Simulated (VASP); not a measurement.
# Mo: single point with PBEsol

The system is Mo.

```
Mo
1.0
     2.80390    0.00000    0.00000
    -1.40195    2.42825    0.00000
     0.00000    0.00000    2.55518
Mo
1
Direct
  0.00000 0.00000 0.50000
```

This cell differs from its parent crystal: strain +0.025 along x and y, +0.000 along z.

| Quantity | Value |
| --- | --- |
| Program | VASP 6.6.1 |
| Task | single point |
| Functional | PBEsol |
| Potentials or basis | VASP PAW PBE potentials, release 64 (Mo_sv) |
| Cutoff | 520 eV |
| k mesh | 18 × 18 × 18 |
| Occupations | gaussian, width 0.15 eV |
| Spin | no spin polarisation |
| Dipole correction | no |
| Further INCAR settings | ALGO = Normal; EDIFF = 1e-06; NBANDS = 13 |

```yaml
Pressure: -12.8 GPa
Band_gap_on_the_k_mesh: zero (bands 7 and 8 overlap by 1.67 eV)
```

Stress tensor (GPa, compression positive):
```
-12.77   0.00   0.00
  0.00 -12.77   0.00
  0.00   0.00 -12.86
```

Levels at points of the mesh, in eV from the Fermi level:
| k point | band 5 | band 6 | band 7 | band 8 | band 9 | band 10 |
| --- | --- | --- | --- | --- | --- | --- |
| (0.00, 0.00, 0.00) | -6.59 | -4.05 | -0.80 | -0.80 | 3.99 | 3.99 |
| (0.50, 0.00, 0.00) | -4.56 | -3.09 | 0.87 | 1.31 | 3.41 | 4.02 |
| (0.00, 0.00, 0.50) | -3.41 | 0.06 | 0.06 | 0.23 | 0.57 | 0.57 |
| (0.50, 0.00, 0.50) | -4.96 | -2.96 | -0.56 | 4.40 | 5.84 | 6.38 |

Run time: 25 s on 1 thread of Intel(R) Xeon(R) Platinum 8559C (Emerald Rapids) (shared host), peak memory 0.19 GiB.

Caveat: the cell differs from its parent crystal (strain +0.025 along x and y, +0.000 along z); the cell stands under tension; the PAW data sets were made with another functional, which shifts forces and pressure a little.
